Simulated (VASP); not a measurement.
# ZnIr2O4 (Fd-3m) in VASP: a series of runs, part 2 of 2

VASP 6.6.1. Earlier steps stand in the parts before.

## (3) Single point, LDA

This run uses another cell than the first one, of 11.08 Å³/atom.

File INCAR:

```
PREC = Accurate
ENCUT = 520
EDIFF = 1E-6
ISMEAR = -1
SIGMA = 0.02
LREAL = False
LASPH = True
NELM = 80
ALGO = Normal
ISIF = 2
LWAVE = False
LCHARG = False
NBANDS = 67
```

File KPOINTS:

```
Automatic mesh
0
Gamma
  6 6 6
```

File POSCAR:

```
ZnIr2O4
1.0
    0.0000000000      4.2642792190      4.2642792190
    4.2642792190      0.0000000000      4.2642792190
    4.2642792190      4.2642792190      0.0000000000
Zn Ir O
2 4 8
Direct
    0.7500000000      0.7500000000      0.7500000000
    0.5000000000      0.5000000000      0.5000000000
    0.1250000000      0.1250000000      0.6250000000
    0.1250000000      0.6250000000      0.1250000000
    0.6250000000      0.1250000000      0.1250000000
    0.1250000000      0.1250000000      0.1250000000
    0.3642753632      0.3642753632      0.9071739103
    0.3642753632      0.9071739103      0.3642753632
    0.9071739103      0.3642753632      0.3642753632
    0.3642753632      0.3642753632      0.3642753632
    0.8857246368      0.8857246368      0.3428260897
    0.8857246368      0.3428260897      0.8857246368
    0.3428260897      0.8857246368      0.8857246368
    0.8857246368      0.8857246368      0.8857246368
```

Potentials or basis: VASP PAW LDA potentials, release 64 (Zn, Ir, O).

Started as:

```console
cat potpaw_LDA.64/Zn/POTCAR potpaw_LDA.64/Ir/POTCAR potpaw_LDA.64/O/POTCAR > POTCAR
mpirun -np 1 vasp_std > vasp.out
```

OUTCAR:

```text
PREC = Accurate
   ENCUT = 520
   EDIFF = 1E-6
   ISMEAR = -1
   LREAL = False
   LASPH = True
   NELM = 80
   ISIF = 2

 ion  position               nearest neighbor table
   1  0.750  0.750  0.750-  11 2.00  12 2.00  13 2.00  14 2.00
   2  0.500  0.500  0.500-   7 2.00   8 2.00   9 2.00  10 2.00
   3  0.125  0.125  0.625-  10 2.04  14 2.04   8 2.04  12 2.04  13 2.04   9 2.04   6 3.02   4 3.02
                             5 3.02   6 3.02   4 3.02   5 3.02
   4  0.125  0.625  0.125-  10 2.04  14 2.04   7 2.04  11 2.04  13 2.04   9 2.04   6 3.02   3 3.02
                             3 3.02   5 3.02   6 3.02   5 3.02
   5  0.625  0.125  0.125-  10 2.04  14 2.04   7 2.04  11 2.04  12 2.04   8 2.04   6 3.02   3 3.02
                             4 3.02   3 3.02   4 3.02   6 3.02
   6  0.125  0.125  0.125-   8 2.04   9 2.04  12 2.04  13 2.04   7 2.04  11 2.04   3 3.02   4 3.02
                             5 3.02   3 3.02   4 3.02   5 3.02
   7  0.364  0.364  0.907-   2 2.00   6 2.04   5 2.04   4 2.04
   8  0.364  0.907  0.364-   2 2.00   6 2.04   5 2.04   3 2.04
   9  0.907  0.364  0.364-   2 2.00   6 2.04   4 2.04   3 2.04
  10  0.364  0.364  0.364-   2 2.00   3 2.04   4 2.04   5 2.04
  11  0.886  0.886  0.343-   1 2.00   6 2.04   5 2.04   4 2.04
  12  0.886  0.343  0.886-   1 2.00   6 2.04   5 2.04   3 2.04
  13  0.343  0.886  0.886-   1 2.00   6 2.04   4 2.04   3 2.04
  14  0.886  0.886  0.886-   1 2.00   3 2.04   4 2.04   5 2.04

  LATTYP: Found a face centered cubic cell.
 ALAT       =     8.5285584380

  Lattice vectors:

 A1 = (   0.0000000000,   4.2642792190,   4.2642792190)
 A2 = (   4.2642792190,   0.0000000000,   4.2642792190)
 A3 = (   4.2642792190,   4.2642792190,   0.0000000000)

Analysis of symmetry for initial positions (statically):
=====================================================================
 Subroutine PRICEL returns:
 Original cell was already a primitive cell.

 Routine SETGRP: Setting up the symmetry group for a
 face centered cubic supercell.

[... 170 lines left out ...]
 NGX is ok and might be reduce to    48

 number of electron     108.0000016 magnetization

 Free energy of the ion-electron system (eV)
  ---------------------------------------------------
  ext. energy  EPLUGINS =         0.00000000
  ---------------------------------------------------
  free energy    TOTEN  =      -100.44272707 eV

  energy without entropy =     -100.44272707  energy(sigma->0) =     -100.44272707

 E-fermi :   6.1502     XC(G=0): -12.3755

 val. band max:        5.7805453496   @ k =   0.5000   0.5000   0.0000
 cond. band min:       6.4377222723   @ k =   0.0000   0.0000   0.0000
 fundamental gap:      0.6571769228
 Fermi energy:         6.1502427754

 k-point     1 :       0.0000    0.0000    0.0000
  band No.  band energies     occupation
      1     -15.2593      2.00000
      2     -14.1749      2.00000
      3     -14.1749      2.00000
      4     -14.1749      2.00000
      5     -13.7099      2.00000
      6     -13.5387      2.00000
[... 1093 lines left out ...]
     65      11.3690      0.00000
     66      11.3690      0.00000
 [bands above 66 left out]

------------------------ aborting loop because EDIFF is reached ----------------------------------------

  FORCE on cell =-STRESS in cart. coord.  units (eV):
  Direction    XX          YY          ZZ          XY          YZ          ZX
  --------------------------------------------------------------------------------------
  -------------------------------------------------------------------------------------
  Total        2.6817438      2.6817438      2.6817438      0.0000000      0.0000000     -0.0000000
  in kB       27.7051799     27.7051799     27.7051799      0.0000000      0.0000000     -0.0000000
  external PRESSURE =      27.7051799 kB  Pullay stress =       0.0000000 kB

 VOLUME and BASIS-vectors are now :
 -----------------------------------------------------------------------------
  energy-cutoff  :      520.00
  volume of cell :      155.08
      direct lattice vectors                 reciprocal lattice vectors
     0.000000000  4.264279219  4.264279219    -0.117253110  0.117253110  0.117253110
     4.264279219  0.000000000  4.264279219     0.117253110 -0.117253110  0.117253110
     4.264279219  4.264279219  0.000000000     0.117253110  0.117253110 -0.117253110

 POSITION                                       TOTAL-FORCE (eV/Angst)
 -----------------------------------------------------------------------------------
      6.39642      6.39642      6.39642        -0.000000      0.000000      0.000000
      4.26428      4.26428      4.26428        -0.000000      0.000000      0.000000
      3.19821      3.19821      1.06607        -0.000000      0.000000      0.000000
      3.19821      1.06607      3.19821        -0.000000      0.000000      0.000000
      1.06607      3.19821      3.19821        -0.000000      0.000000      0.000000
      1.06607      1.06607      1.06607        -0.000000      0.000000      0.000000
      5.42181      5.42181      3.10674        -0.105944     -0.105944      0.105944
      5.42181      3.10674      5.42181        -0.105944      0.105944     -0.105944
      3.10674      5.42181      5.42181         0.105944     -0.105944     -0.105944
      3.10674      3.10674      3.10674         0.105944      0.105944      0.105944
      5.23888      5.23888      7.55395         0.105944      0.105944     -0.105944
      5.23888      7.55395      5.23888         0.105944     -0.105944      0.105944
      7.55395      5.23888      5.23888        -0.105944      0.105944      0.105944
      7.55395      7.55395      7.55395        -0.105944     -0.105944     -0.105944
 -----------------------------------------------------------------------------------
    total drift:                                0.000000      0.000000      0.000000

  FREE ENERGIE OF THE ION-ELECTRON SYSTEM (eV)
  ---------------------------------------------------
  free  energy   TOTEN  =      -100.4427270710 eV

  energy  without entropy=     -100.4427270672  energy(sigma->0) =     -100.44272707
```

OSZICAR:

```text
N       E                     dE             d eps       ncg     rms          rms(c)
DAV:   1     0.149561835687E+04    0.14956E+04   -0.49625E+04  2144   0.191E+03
DAV:   2     0.154214037976E+03   -0.13414E+04   -0.12847E+04  2144   0.559E+02
DAV:   3    -0.914540020266E+02   -0.24567E+03   -0.22949E+03  2476   0.236E+02
DAV:   4    -0.110885963639E+03   -0.19432E+02   -0.19074E+02  2544   0.711E+01
DAV:   5    -0.111544689444E+03   -0.65873E+00   -0.65489E+00  2808   0.122E+01    0.616E+01
DAV:   6    -0.101521209282E+03    0.10023E+02   -0.52349E+01  3258   0.583E+01    0.319E+01
DAV:   7    -0.100640932322E+03    0.88028E+00   -0.10397E+01  3264   0.255E+01    0.209E+01
DAV:   8    -0.100511612180E+03    0.12932E+00   -0.14936E+00  2720   0.134E+01    0.200E+00
DAV:   9    -0.100438251381E+03    0.73361E-01   -0.27716E-01  3048   0.113E+01    0.448E-01
DAV:  10    -0.100443484630E+03   -0.52332E-02   -0.82068E-02  2725   0.128E+00    0.279E-01
DAV:  11    -0.100442763428E+03    0.72120E-03   -0.65322E-03  3712   0.159E+00    0.161E-01
DAV:  12    -0.100442731384E+03    0.32044E-04   -0.16296E-03  3080   0.572E-01    0.562E-02
DAV:  13    -0.100442728949E+03    0.24347E-05   -0.45803E-04  2664   0.103E-01    0.240E-02
DAV:  14    -0.100442727605E+03    0.13445E-05   -0.20819E-05  3165   0.431E-02    0.147E-02
DAV:  15    -0.100442727071E+03    0.53348E-06   -0.42673E-06  2008   0.162E-02
   1 F= -.10044273E+03 E0= -.10044273E+03  d E =-.382516E-08
```

stdout:

```text
POSCAR found type information on POSCAR ZnIrO
 POSCAR found :  3 types and      14 ions
 scaLAPACK will be used
 LDA part: xc-table for (Slater(with rela. corr.)+CA(PZ))
 , standard interpolation
 POSCAR, INCAR and KPOINTS ok, starting setup
 FFT: planning ... GRIDC
 FFT: planning ... GRID_SOFT
 FFT: planning ... GRID
 WAVECAR not read
 entering main loop
```

It took 3.2 min on 1 thread of Intel Xeon Platinum 8559C (Emerald Rapids), shared host; peak memory 0.33 GiB.

Results:

| Item | Value |
| --- | --- |
| Free energy | -100.4427 eV |
| Pressure | 2.8 GPa |
| Largest force | 0.184 eV/Å |
| Band gap on the k mesh | 0.66 eV (least direct gap 0.72 eV) |

Forces in eV/Å, atoms in the order of the input:
```
Zn   0.000  0.000  0.000
Zn   0.000  0.000  0.000
Ir   0.000  0.000  0.000
Ir   0.000  0.000  0.000
Ir   0.000  0.000  0.000
Ir   0.000  0.000  0.000
O   -0.106 -0.106  0.106
O   -0.106  0.106 -0.106
O    0.106 -0.106 -0.106
O    0.106  0.106  0.106
O    0.106  0.106 -0.106
O    0.106 -0.106  0.106
O   -0.106  0.106  0.106
O   -0.106 -0.106 -0.106
```

Levels at points of the mesh, in eV from the valence-band top:
| k point | band 50 | band 51 | band 52 | band 53 | band 54 | band 55 | band 56 | band 57 | band 58 | band 59 |
| --- | --- | --- | --- | --- | --- | --- | --- | --- | --- | --- |
| (0.00, 0.00, 0.00) | -0.12 | -0.12 | -0.06 | -0.06 | -0.06 | 0.66 | 2.85 | 2.85 | 2.85 | 2.97 |
| (0.50, 0.00, 0.00) | -0.66 | -0.45 | -0.12 | -0.09 | -0.09 | 2.20 | 2.46 | 2.46 | 2.56 | 2.56 |
| (0.50, 0.50, 0.00) | -0.44 | -0.14 | -0.14 | 0.00 | 0.00 | 0.82 | 0.82 | 2.01 | 2.01 | 2.95 |

Caveat: spin-orbit coupling is left out, which moves the levels of the heavy elements. A k mesh can miss the band edges.

## (4) Single point, PBEsol

This run uses another cell than the first one, of 11.40 Å³/atom.

File INCAR:

```
SYSTEM = ZnIr2O4
ALGO     = Normal         ! electronic algorithm
EDIFF    = 1E-6           ! SCF threshold, eV
ENCUT    = 520            ! plane-wave cutoff, eV
GGA      = PS             ! functional
ISIF     = 2              ! what is computed and relaxed
ISMEAR   = -1             ! smearing method
LASPH    = .True.         ! aspherical terms in the spheres
LCHARG   = .False.        ! write CHGCAR
LREAL    = .False.        ! projectors in reciprocal space
LWAVE    = .False.        ! write WAVECAR
NBANDS   = 67             ! bands
NELM     = 100            ! most SCF steps
PREC     = Accurate       ! precision mode
SIGMA    = 0.02           ! smearing width, eV
```

File KPOINTS:

```
k-points
0
Gamma
  6 6 6
  0 0 0
```

File POSCAR:

```
ZnIr2O4
1.0
    0.0000000000      4.3056996388      4.3056996388
    4.3056996388      0.0000000000      4.3056996388
    4.3056996388      4.3056996388      0.0000000000
Zn Ir O
2 4 8
Direct
    0.7500000000      0.7500000000      0.7500000000
    0.5000000000      0.5000000000      0.5000000000
    0.1250000000      0.1250000000      0.6250000000
    0.1250000000      0.6250000000      0.1250000000
    0.6250000000      0.1250000000      0.1250000000
    0.1250000000      0.1250000000      0.1250000000
    0.3637798129      0.3637798129      0.9086605612
    0.3637798129      0.9086605612      0.3637798129
    0.9086605612      0.3637798129      0.3637798129
    0.3637798129      0.3637798129      0.3637798129
    0.8862201871      0.8862201871      0.3413394388
    0.8862201871      0.3413394388      0.8862201871
    0.3413394388      0.8862201871      0.8862201871
    0.8862201871      0.8862201871      0.8862201871
```

Potentials or basis: VASP PAW PBE potentials, release 64 (Zn, Ir, O).

Started as:

```console
cat potpaw_PBE.64/Zn/POTCAR potpaw_PBE.64/Ir/POTCAR potpaw_PBE.64/O/POTCAR > POTCAR
mpirun -np 1 vasp_std > vasp.out
```

Run time: 3.5 min. Hardware: 1 thread of Intel Xeon Platinum 8559C (Emerald Rapids), shared host; peak memory 0.39 GiB.

The run converged. Its results:

* Free energy: -93.4662 eV
* Pressure: 1.9 GPa
* Largest force: 0.119 eV/Å
* Band gap on the k mesh: 0.50 eV (least direct gap 0.59 eV)

Forces in eV/Å, atoms in the order of the input:
```
Zn   0.000  0.000  0.000
Zn   0.000  0.000  0.000
Ir   0.000  0.000  0.000
Ir   0.000  0.000  0.000
Ir   0.000  0.000  0.000
Ir   0.000  0.000  0.000
O   -0.069 -0.069  0.069
O   -0.069  0.069 -0.069
O    0.069 -0.069 -0.069
O    0.069  0.069  0.069
O    0.069  0.069 -0.069
O    0.069 -0.069  0.069
O   -0.069  0.069  0.069
O   -0.069 -0.069 -0.069
```

Levels at points of the mesh, in eV from the valence-band top:
```csv
k point,band 50,band 51,band 52,band 53,band 54,band 55,band 56,band 57,band 58,band 59
"(0.00, 0.00, 0.00)",-0.14,-0.14,-0.09,-0.09,-0.09,0.50,2.73,2.73,2.73,2.97
"(0.50, 0.00, 0.00)",-0.62,-0.43,-0.15,-0.12,-0.12,2.07,2.43,2.43,2.49,2.49
"(0.50, 0.50, 0.00)",-0.42,-0.16,-0.16,0.00,0.00,0.78,0.78,2.02,2.02,2.89
```

Caveat: the PAW data sets were made with another functional, which shifts forces and pressure a little; spin-orbit coupling is left out, which moves the levels of the heavy elements. A k mesh can miss the band edges.

## (5) Single point, PBE

This run uses another cell than the first one, of 11.50 Å³/atom.

File INCAR:

```
PREC = Accurate ; ENCUT = 520
EDIFF = 1E-6 ; ISMEAR = -1
SIGMA = 0.02 ; LREAL = F
LASPH = T ; NELM = 100
ALGO = Normal ; ISIF = 2
LWAVE = F ; LCHARG = F
GGA = PE ; NBANDS = 67
```

File KPOINTS:

```
Automatic mesh
0
Gamma
  6 6 6
```

File POSCAR:

```
ZnIr2O4
1.0
    0.0000000000      4.3177924542      4.3177924542
    4.3177924542      0.0000000000      4.3177924542
    4.3177924542      4.3177924542      0.0000000000
Zn Ir O
2 4 8
Direct
    0.7500000000      0.7500000000      0.7500000000
    0.5000000000      0.5000000000      0.5000000000
    0.1250000000      0.1250000000      0.6250000000
    0.1250000000      0.6250000000      0.1250000000
    0.6250000000      0.1250000000      0.1250000000
    0.1250000000      0.1250000000      0.1250000000
    0.3646466651      0.3646466651      0.9060600048
    0.3646466651      0.9060600048      0.3646466651
    0.9060600048      0.3646466651      0.3646466651
    0.3646466651      0.3646466651      0.3646466651
    0.8853533349      0.8853533349      0.3439399952
    0.8853533349      0.3439399952      0.8853533349
    0.3439399952      0.8853533349      0.8853533349
    0.8853533349      0.8853533349      0.8853533349
```

Started as:

```console
cat potpaw_PBE.64/Zn/POTCAR potpaw_PBE.64/Ir/POTCAR potpaw_PBE.64/O/POTCAR > POTCAR
mpirun -np 1 vasp_std > vasp.out
```

It took 3.7 min on 1 thread of Intel Xeon Platinum 8559C (Emerald Rapids), shared host; peak memory 0.39 GiB.

It converged, with:

```yaml
Free_energy: -86.2277 eV
Pressure: 7.3 GPa
Largest_force: 0.048 eV/Å
Band_gap_on_the_k_mesh: 0.65 eV (least direct gap 0.70 eV)
```

Forces on the atoms (eV/Å):
```
Zn   0.000  0.000  0.000
Zn   0.000  0.000  0.000
Ir   0.000  0.000  0.000
Ir   0.000  0.000  0.000
Ir   0.000  0.000  0.000
Ir   0.000  0.000  0.000
O   -0.028 -0.028  0.028
O   -0.028  0.028 -0.028
O    0.028 -0.028 -0.028
O    0.028  0.028  0.028
O    0.028  0.028 -0.028
O    0.028 -0.028  0.028
O   -0.028  0.028  0.028
O   -0.028 -0.028 -0.028
```

Levels at points of the mesh, in eV from the valence-band top:
| k point | band 52 | band 53 | band 54 | band 55 | band 56 | band 57 |
| --- | --- | --- | --- | --- | --- | --- |
| (0.00, 0.00, 0.00) | -0.05 | -0.05 | -0.05 | 0.65 | 2.74 | 2.74 |
| (0.50, 0.00, 0.00) | -0.12 | -0.08 | -0.08 | 2.09 | 2.45 | 2.45 |
| (0.50, 0.50, 0.00) | -0.12 | 0.00 | 0.00 | 0.88 | 0.88 | 2.06 |

Caveat: the cell stands under pressure; spin-orbit coupling is left out, which moves the levels of the heavy elements.

## (6) Single point, LDA

This run uses another cell than the first one, of 11.50 Å³/atom.

File INCAR:

```
PREC = Accurate ; ENCUT = 520
EDIFF = 1E-6 ; ISMEAR = 0
SIGMA = 0.01 ; LREAL = False
LASPH = True ; NELM = 60
ALGO = Normal ; ISIF = 2
LWAVE = False ; LCHARG = True
GGA = CA ; LELF = True
LVHAR = True ; NBANDS = 67
```

File KPOINTS:

```
regular mesh
0
Gamma
  6 6 6
```

POSCAR is that of step 5.

Potentials or basis: VASP PAW LDA potentials, release 64 (Zn, Ir, O).

Started as:

```console
cat potpaw_LDA.64/Zn/POTCAR potpaw_LDA.64/Ir/POTCAR potpaw_LDA.64/O/POTCAR > POTCAR
mpirun -np 1 vasp_std > vasp.out
```

Wall time 3.2 min (1 thread of Intel Xeon Platinum 8559C (Emerald Rapids), shared host); peak memory 0.34 GiB.

The run converged. Its results:

```yaml
Free_energy: -100.3636 eV
Pressure: -6.9 GPa
Largest_force: 0.329 eV/Å
Band_gap_on_the_k_mesh: 0.57 eV (least direct gap 0.61 eV)
```

Forces in eV/Å, atoms in the order of the input:
```
Zn   0.000  0.000  0.000
Zn   0.000  0.000  0.000
Ir   0.000  0.000  0.000
Ir   0.000  0.000  0.000
Ir   0.000  0.000  0.000
Ir   0.000  0.000  0.000
O    0.190  0.190 -0.190
O    0.190 -0.190  0.190
O   -0.190  0.190  0.190
O   -0.190 -0.190 -0.190
O   -0.190 -0.190  0.190
O   -0.190  0.190 -0.190
O    0.190 -0.190 -0.190
O    0.190  0.190  0.190
```

Levels at points of the mesh, in eV from the valence-band top:
```csv
k point,band 51,band 52,band 53,band 54,band 55,band 56,band 57,band 58
"(0.00, 0.00, 0.00)",-0.10,-0.04,-0.04,-0.04,0.57,2.63,2.63,2.63
"(0.50, 0.00, 0.00)",-0.44,-0.11,-0.07,-0.07,1.99,2.31,2.31,2.38
"(0.50, 0.50, 0.00)",-0.12,-0.12,0.00,0.00,0.75,0.75,1.91,1.91
```

Caveat: the cell stands under tension; spin-orbit coupling is left out, which moves the levels of the heavy elements. A k mesh can miss the band edges.

## (7) The runs side by side

```csv
level,potentials or basis,cell,k mesh,smearing,gap on the mesh (eV),pressure (GPa),largest force (eV/Å)
PBE,"VASP PAW PBE potentials, release 64 (Zn, Ir, O)","a = 6.173 Å, angles 60.0°, 14 atoms, atomic positions A",4 × 4 × 4,fermi-dirac 0.02 eV,0.48,1.4,0.08
LDA,"VASP PAW LDA potentials, release 64 (Zn, Ir, O)","a = 6.031 Å, angles 60.0°, 14 atoms, atomic positions B",6 × 6 × 6,fermi-dirac 0.02 eV,0.66,2.8,0.18
PBEsol,"VASP PAW PBE potentials, release 64 (Zn, Ir, O)","a = 6.089 Å, angles 60.0°, 14 atoms, atomic positions C",6 × 6 × 6,fermi-dirac 0.02 eV,0.50,1.9,0.12
PBE,"VASP PAW PBE potentials, release 64 (Zn, Ir, O)","a = 6.106 Å, angles 60.0°, 14 atoms, atomic positions D",6 × 6 × 6,fermi-dirac 0.02 eV,0.65,7.3,0.05
LDA,"VASP PAW LDA potentials, release 64 (Zn, Ir, O)","a = 6.106 Å, angles 60.0°, 14 atoms, atomic positions D",6 × 6 × 6,gaussian 0.01 eV,0.57,-6.9,0.33
```

Alike in all rows: task single point; no spin polarisation; cutoff (eV) 520.

Caveats: spin-orbit coupling is left out, which moves the levels of the heavy elements; the PAW data sets were made with another functional, which shifts forces and pressure a little (at least some runs); the cell stands under pressure (at least some runs); the cell stands under tension (at least some runs).

Absolute energies hang on the potentials; compare differences alone.
